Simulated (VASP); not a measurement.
Input of a VASP 6.6.1 run:

The input INCAR:

```
SYSTEM = HfTi2S4
PREC     = Accurate       ! precision mode
ENCUT    = 500            ! plane-wave cutoff, eV
EDIFF    = 1E-7           ! SCF threshold, eV
ISMEAR   = 0              ! smearing method
SIGMA    = 0.15           ! smearing width, eV
LREAL    = .FALSE.        ! projectors in reciprocal space
LASPH    = .TRUE.         ! aspherical terms in the spheres
NELM     = 200            ! most SCF steps
ALGO     = Normal         ! electronic algorithm
ISIF     = 3              ! what is computed and relaxed
LWAVE    = .FALSE.        ! write WAVECAR
LCHARG   = .FALSE.        ! write CHGCAR
ISPIN    = 2              ! spin polarisation
MAGMOM   = 0 1 1 0 0 0 0  ! initial moments
LORBIT   = 11             ! projections on sites
LMAXMIX  = 4              ! l up to which the mixer works
GGA      = PE             ! functional
IBRION   = 2              ! ionic algorithm
NSW      = 36             ! ionic steps
EDIFFG   = -0.08          ! ionic threshold
GGA_COMPAT= .FALSE.      
NELMIN   = 4
```

KPOINTS

```
regular mesh
0
G
  3 3 3
  0 0 0
```

Contents of POSCAR:

```
HfTi2S4
1.0
   -3.5133986200      3.5133986200      2.7975590600
    3.5133986200     -3.5133986200      2.7975590600
    3.5133986200      3.5133986200     -2.7975590600
Hf Ti S
1 2 4
Direct
    0.0000000000      0.0000000000      0.0000000000
    0.7500000000      0.2500000000      0.5000000000
    0.2500000000      0.7500000000      0.5000000000
    0.3058171300      0.3058171300      0.6116342500
    0.6941828700      0.6941828700      0.3883657500
    0.3058171300      0.6941828700      0.0000000000
    0.6941828700      0.3058171300      0.0000000000
```

Potentials or basis: VASP PAW PBE potentials, release 64 (Hf_pv, Ti_sv, S).

Command:

```sh
$ cat potpaw_PBE.64/Hf_pv/POTCAR potpaw_PBE.64/Ti_sv/POTCAR potpaw_PBE.64/S/POTCAR > POTCAR
$ mpirun -np 1 vasp_std > vasp.out
```

(1) Estimate the band gap on the k mesh.

(2) Predict the space group after relaxing (to 0.1 Å).

(3) Predict the relaxed volume.

(4) What does it give for the net moment?

Results:

(1) zero (filled and empty bands overlap).

(2) I4/mmm (No. 139).

(3) 17.97 Å³/atom.

(4) 0.00 μB per cell.

Caveat: the k points lie up to 0.47 Å⁻¹ apart in the final cell; spin-orbit coupling is left out, which moves the levels of the heavy elements.

Timing: the PBE cell relaxation behind this (7 atoms in its input) took 15 min on one MPI rank of virtual AMD Turin. The host was shared with other jobs.
